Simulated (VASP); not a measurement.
# GaN (Cm) in VASP: notebook, part 2 of 2

VASP 6.6.1. Earlier steps stand in the parts before.

**3. Single point, LDA**

INCAR

```
PREC = Accurate
ENCUT = 520
EDIFF = 1E-6
ISMEAR = 0
SIGMA = 0.05
LREAL = F
LASPH = T
NELM = 100
ALGO = Normal
ISIF = 2
LWAVE = F
LCHARG = F
GGA = CA
NBANDS = 46
```

KPOINTS

```
regular mesh
0
Gamma
  10 10 3
```

POSCAR

```
GaN
1.0
   -3.1799996605      0.0000000000      0.0000000000
   -1.5899998302     -2.7539604900      0.0000000000
   -1.9876587878     -1.1475753362     10.3320000000
Ga N
4 4
Direct
   -0.0443010417     -0.0443010417      0.9062500000
    0.1640489583      0.1640489583      0.4062500000
    0.6015572917      0.6015572917      0.1562500000
    0.3932072917      0.3932072917      0.6562500000
    0.2942677083      0.2942677083      0.0937500000
    0.0859177083      0.0859177083      0.5937500000
    0.5234260417      0.5234260417      0.3437500000
    0.3150760417      0.3150760417      0.8437500000
```

Potentials or basis: VASP PAW LDA potentials, release 64 (Ga_d, N).

Command:

```bash
$ cat potpaw_LDA.64/Ga_d/POTCAR potpaw_LDA.64/N/POTCAR > POTCAR
$ mpirun -np 1 vasp_std > vasp.out
```

OUTCAR:

```text
PREC = Accurate
   ENCUT = 520
   EDIFF = 1E-6
   ISMEAR = 0
   LREAL = F
   LASPH = T
   NELM = 100
   ISIF = 2
   GGA = CA

 ion  position               nearest neighbor table
   1  0.956  0.956  0.906-   8 1.95   8 1.95   8 1.95
   2  0.164  0.164  0.406-   6 1.94   7 1.95   7 1.95   7 1.95
   3  0.602  0.602  0.156-   7 1.94   5 1.95   5 1.95   5 1.95
   4  0.393  0.393  0.656-   8 1.94   6 1.95   6 1.95   6 1.95
   5  0.294  0.294  0.094-   3 1.95   3 1.95   3 1.95
   6  0.086  0.086  0.594-   2 1.94   4 1.95   4 1.95   4 1.95
   7  0.523  0.523  0.344-   3 1.94   2 1.95   2 1.95   2 1.95
   8  0.315  0.315  0.844-   4 1.94   1 1.95   1 1.95   1 1.95

  LATTYP: Found a base centered monoclinic cell.
 ALAT       =     5.5079209800
 B/A-ratio  =     0.5773502692
 C/A-ratio  =     1.9215694747
 COS(beta)  =    -0.2168539860

  Lattice vectors:

 A1 = (   3.1799996605,   0.0000000000,   0.0000000000)
 A2 = (   1.5899998302,   2.7539604900,   0.0000000000)
 A3 = (  -1.9876587878,  -1.1475753362,  10.3320000000)

Analysis of symmetry for initial positions (statically):
=====================================================================
 Subroutine PRICEL returns:
 Original cell was already a primitive cell.

 Routine SETGRP: Setting up the symmetry group for a
 base centered monoclinic supercell.

 Subroutine GETGRP returns: Found  2 space group operations
 (whereof  2 operations were pure point group operations)
 out of a pool of  4 trial point group operations.

The static configuration has the point symmetry C_1h.

Analysis of symmetry for dynamics (positions and initial velocities):
=====================================================================
 Subroutine PRICEL returns:
 Original cell was already a primitive cell.

 Routine SETGRP: Setting up the symmetry group for a
 base centered monoclinic supercell.

 Subroutine GETGRP returns: Found  2 space group operations
 (whereof  2 operations were pure point group operations)
 out of a pool of  4 trial point group operations.

The dynamic configuration has the point symmetry C_1h.

 Subroutine INISYM returns: Found  2 space group operations
 (whereof  2 operations are pure point group operations),
 and found     1 'primitive' translations

----------------------------------------------------------------------------------------

                                     Primitive cell

  volume of cell :      90.4835

  direct lattice vectors                    reciprocal lattice vectors
    -3.179999661  0.000000000  0.000000000    -0.314465442  0.181556708 -0.040331010
    -1.589999830 -2.753960490  0.000000000     0.000000000 -0.363113416 -0.040331010
    -1.987658788 -1.147575336 10.332000000     0.000000000  0.000000000  0.096786682

  length of vectors
     3.179999661  3.179999660 10.583852824     0.365346333  0.365346333  0.096786682

  position of ions in fractional coordinates (direct lattice)
     0.955698958  0.955698958  0.906250000
     0.164048958  0.164048958  0.406250000
     0.601557292  0.601557292  0.156250000
     0.393207292  0.393207292  0.656250000
     0.294267708  0.294267708  0.093750000
     0.085917708  0.085917708  0.593750000
     0.523426042  0.523426042  0.343750000
[... 45 lines left out ...]
  0.400000 -0.000000 -0.000000      4.000000
  0.500000 -0.000000  0.000000      2.000000
[... 16 lines left out ...]
  0.300000  0.300000 -0.000000      2.000000
  0.400000  0.300000 -0.000000      4.000000
 [... further k-points ...]
   k-points           NKPTS =     86   k-points in BZ     NKDIM =     86   number of bands    NBANDS=     46
   number of dos      NEDOS =    301   number of ions     NIONS =      8
   total plane-waves  NPLWV =  46080
   dimension x,y,z NGX =    24 NGY =   24 NGZ =   80
   dimension x,y,z NGXF=    48 NGYF=   48 NGZF=  160
   ions per type =               4   4
   NGX,Y,Z   is equivalent  to a cutoff of  12.55, 12.55, 12.57 a.u.
   NGXF,Y,Z  is equivalent  to a cutoff of  25.09, 25.09, 25.13 a.u.
 SYSTEM =  unknown system
   PREC   = accura    normal or accurate (medium, high low for compatibility)
   ISTART =      0    job   : 0-new  1-cont  2-samecut
   ICHARG =      2    charge: 1-file 2-atom 10-const
   ISPIN  =      1    spin polarized calculation?
   LNONCOLLINEAR =      F non collinear calculations
   LSORBIT =      F    spin-orbit coupling
   LASPH  =      T    aspherical Exc in radial PAW
   ENCUT  =  520.0 eV  38.22 Ry    6.18 a.u.   5.91  5.91 19.68*2*pi/ulx,y,z
   NELM   =    100;   NELMIN=  2; NELMDL= -5     # of ELM steps
   EDIFF  = 0.1E-05   stopping-criterion for ELM
   LREAL  =      F    real-space projection
   EDIFFG = 0.1E-04   stopping-criterion for IOM
   NSW    =      0    number of steps for IOM
   IBRION =     -1    ionic relax: 0-MD 1-quasi-New 2-CG
   NFREE  =      0    steps in history (QN), initial steepest desc. (CG)
   ISIF   =      2    stress and relaxation
   ISYM   =      2    0-nonsym 1-usesym 2-fastsym
   POTIM  = 0.5000    time-step for ionic-motion
   TEBEG  =    0.0;   TEEND  =   0.0 temperature during run
   PSTRESS=    0.0 pullay stress
   NELECT =      72.0000    total number of electrons
   NUPDOWN=      -1.0000    fix difference up-down
   EMIN   =  10.00;   EMAX   =-10.00  energy-range for DOS
   EFERMI =   0.00;   METHOD = LEGACY
   ISMEAR =     0;   SIGMA  =   0.05  broadening in eV -4-tet -1-fermi 0-gaus
   EFERMI_NEDOS =   21; number of points for ismear=-14 and -15
   IALGO  =     38    algorithm
   IMIX   =      4    mixing-type and parameters
     AMIX     =   0.40;   BMIX     =  1.00
     AMIX_MAG =   1.60;   BMIX_MAG =  1.00
  volume/ion in A,a.u.               =      11.31        76.33
  Fermi-wavevector in a.u.,A,eV,Ry     =   1.517036  2.866783 31.312431  2.301399
  Thomas-Fermi vector in A             =   2.626346
   LORBIT       =      0    0 simple, 1 ext, 2 COOP (PROOUT), +10 PAW based schemes
   GGA     = CA    functional components
   LHFCALC =     F    Hartree Fock is set to
   AEXX    =    0.0000 exact exchange contribution
   IVDW    =     0    specifies the selected vdW correction
   LEPSILON=     F    determine dielectric tensor
   LRPA    =     F    only Hartree local field effects (RPA)
 non-spin polarized calculation
 Gauss-broadening in eV      SIGMA  =   0.05
  energy-cutoff  :      520.00
  volume of cell :       90.48
 maximum number of plane-waves:      2454
   NGX = 11   NGY = 11   NGZ = 39

 number of electron      72.0000003 magnetization

 Free energy of the ion-electron system (eV)
  ---------------------------------------------------
  ext. energy  EPLUGINS =         0.00000000
  ---------------------------------------------------
  free energy    TOTEN  =       -54.15824825 eV

  energy without entropy =      -54.15824825  energy(sigma->0) =      -54.15824825

 E-fermi :   5.9081     XC(G=0): -12.2128

 val. band max:        5.6194645104   @ k =   0.0000   0.0000   0.0000
 cond. band min:       6.5750433237   @ k =   0.0000   0.0000   0.0000
 fundamental gap:      0.9555788134
 Fermi energy:         5.9080560409

 k-point     1 :       0.0000    0.0000    0.0000
  band No.  band energies     occupation
      1     -10.8403      2.00000
      2     -10.2577      2.00000
      3      -9.9442      2.00000
      4      -9.5154      2.00000
      5      -9.0142      2.00000
      6      -9.0076      2.00000
[... 1165 lines left out ...]
     45      14.1944      0.00000
     46      14.8774      0.00000

 [... further k-points ...]

------------------------ aborting loop because EDIFF is reached ----------------------------------------

  FORCE on cell =-STRESS in cart. coord.  units (eV):
  Direction    XX          YY          ZZ          XY          YZ          ZX
  --------------------------------------------------------------------------------------
  -------------------------------------------------------------------------------------
  Total       -3.7333494     -5.1791604      1.8253814      1.2521090     -1.0191268     -1.7651794
  in kB      -66.1058731    -91.7066373     32.3217623     22.1709121    -18.0455293    -31.2557739
  external PRESSURE =     -41.8302494 kB  Pullay stress =       0.0000000 kB

 VOLUME and BASIS-vectors are now :
 -----------------------------------------------------------------------------
  energy-cutoff  :      520.00
  volume of cell :       90.48
      direct lattice vectors                 reciprocal lattice vectors
    -3.179999661  0.000000000  0.000000000    -0.314465442  0.181556708 -0.040331010
    -1.589999830 -2.753960490  0.000000000     0.000000000 -0.363113416 -0.040331010
    -1.987658788 -1.147575336 10.332000000     0.000000000  0.000000000  0.096786682

 POSITION                                       TOTAL-FORCE (eV/Angst)
 -----------------------------------------------------------------------------------
     -6.36000     -3.67195      9.36338         0.091166      0.052635      0.184445
     -1.59000     -0.91799      4.19738         0.001367      0.000790     -0.420312
     -3.18000     -1.83597      1.61438         0.289768      0.167298      0.207967
     -3.18000     -1.83597      6.78038         0.073610      0.042499     -0.535688
     -1.59000     -0.91799      0.96863        -0.831720     -0.480194      0.201367
     -1.59000     -0.91799      6.13463         0.023374      0.013495      0.336979
     -3.18000     -1.83597      3.55163        -0.061075     -0.035262      0.475392
     -3.18000     -1.83597      8.71762         0.413509      0.238740     -0.450150
 -----------------------------------------------------------------------------------
    total drift:                               -0.000341     -0.000197     -0.000954

  FREE ENERGIE OF THE ION-ELECTRON SYSTEM (eV)
  ---------------------------------------------------
  free  energy   TOTEN  =       -54.1582482543 eV

  energy  without entropy=      -54.1582482543  energy(sigma->0) =      -54.15824825
```

Run time: 10 min. Hardware: 1 thread of Intel Xeon 8259CL, shared host; peak memory 0.35 GiB.

What came out:

```yaml
Free_energy: -54.1582 eV
Pressure: -4.2 GPa
Largest_force: 0.981 eV/Å
Band_gap_on_the_k_mesh: 0.96 eV
```

Forces on the atoms (eV/Å):
```
Ga   0.091  0.053  0.184
Ga   0.001  0.001 -0.420
Ga   0.290  0.167  0.208
Ga   0.074  0.042 -0.536
N   -0.832 -0.480  0.201
N    0.023  0.013  0.337
N   -0.061 -0.035  0.475
N    0.414  0.239 -0.450
```

Levels at points of the mesh, in eV from the valence-band top:
```
           k point  band 32  band 33  band 34  band 35  band 36  band 37  band 38  band 39  band 40  band 41
(0.00, 0.00, 0.00)    -0.68    -0.64    -0.37    -0.32     0.00     0.96     3.29     3.82     4.06     7.13
(0.50, 0.00, 0.00)    -2.78    -2.58    -1.92    -1.54    -0.86     2.40     3.82     4.43     4.61     5.09
(0.50, 0.50, 0.00)    -2.47    -2.29    -2.17    -1.37    -0.99     2.18     3.42     4.47     4.83     6.04
```

Caveat: the cell stands under tension.

**4. Single point, LDA**

INCAR

```
PREC = Accurate
ENCUT = 520
EDIFF = 1E-6
ISMEAR = 0
SIGMA = 0.05
LREAL = False
LASPH = True
NELM = 100
ALGO = Normal
ISIF = 2
LWAVE = False
LCHARG = False
NBANDS = 46
```

KPOINTS

```
Automatic mesh
0
Gamma
  10 10 3
```

POSCAR

```
GaN
1.0
   -3.1799996605      0.0000000000      0.0000000000
   -1.5899998302     -2.7539604900      0.0000000000
   -2.3849997454     -1.3769802450     10.3320000000
Ga N
4 4
Direct
   -0.1197916667     -0.1197916667      0.9062500000
    0.1302083333      0.1302083333      0.4062500000
    0.5885416667      0.5885416667      0.1562500000
    0.3385416667      0.3385416667      0.6562500000
    0.2864583333      0.2864583333      0.0937500000
    0.0364583333      0.0364583333      0.5937500000
    0.4947916667      0.4947916667      0.3437500000
    0.2447916667      0.2447916667      0.8437500000
```

Command:

```bash
$ cat potpaw_LDA.64/Ga_d/POTCAR potpaw_LDA.64/N/POTCAR > POTCAR
$ mpirun -np 1 vasp_std > vasp.out
```

Run time: 6.2 min. Hardware: 1 thread of Intel Xeon Platinum 8488C (Sapphire Rapids), shared host; peak memory 0.36 GiB.

Results (log left out):

* Free energy: -54.4197 eV
* Pressure: -4.6 GPa
* Largest force: 0.813 eV/Å
* Band gap on the k mesh: 1.19 eV

Forces on the atoms (eV/Å):
```
Ga  -0.285 -0.164  0.091
Ga   0.006  0.004 -0.378
Ga   0.452  0.261  0.301
Ga   0.073  0.042 -0.425
N   -0.670 -0.387 -0.252
N    0.028  0.016  0.308
N   -0.061 -0.035  0.419
N    0.456  0.264 -0.064
```

Stress tensor (GPa, compression positive):
```
-5.49  3.25 -1.88
 3.25 -9.24 -1.08
-1.88 -1.08  0.91
```

Levels at points of the mesh, in eV from the valence-band top:
```
           k point  band 32  band 33  band 34  band 35  band 36  band 37  band 38  band 39  band 40  band 41
(0.00, 0.00, 0.00)    -0.65    -0.57    -0.35    -0.24     0.00     1.19     3.50     3.89     4.05     7.31
(0.50, 0.00, 0.00)    -2.58    -2.47    -1.99    -1.47    -0.92     2.65     4.24     4.53     4.66     5.42
(0.50, 0.50, 0.00)    -2.36    -2.24    -2.07    -1.31    -1.30     2.32     3.95     4.55     4.86     6.25
```

Caveat: the cell stands under tension.

**5. Summary**

| cell | gap on the mesh (eV) | pressure (GPa) | largest force (eV/Å) |
| --- | --- | --- | --- |
| a = 3.180, b = 3.180, c = 10.423 Å, angles 83.4, 83.4, 60.0°, 8 atoms | 0.99 | -4.2 | 1.44 |
| a = 3.180, b = 3.180, c = 10.584 Å, angles 79.2, 79.2, 60.0°, 8 atoms | 0.96 | -4.2 | 0.98 |
| a = 3.180, b = 3.180, c = 10.693 Å, angles 77.1, 77.1, 60.0°, 8 atoms | 1.19 | -4.6 | 0.81 |

Alike in all rows: task single point; level LDA; potentials or basis VASP PAW LDA potentials, release 64 (Ga_d, N); no spin polarisation; k mesh 10 × 10 × 3; cutoff (eV) 520; smearing gaussian 0.05 eV.

Caveats: the cell stands under tension; forces of over 1 eV/Å act on the atoms, so gaps and moduli don't describe the material at rest (at least some runs).

Absolute energies hang on the potentials; compare differences alone.
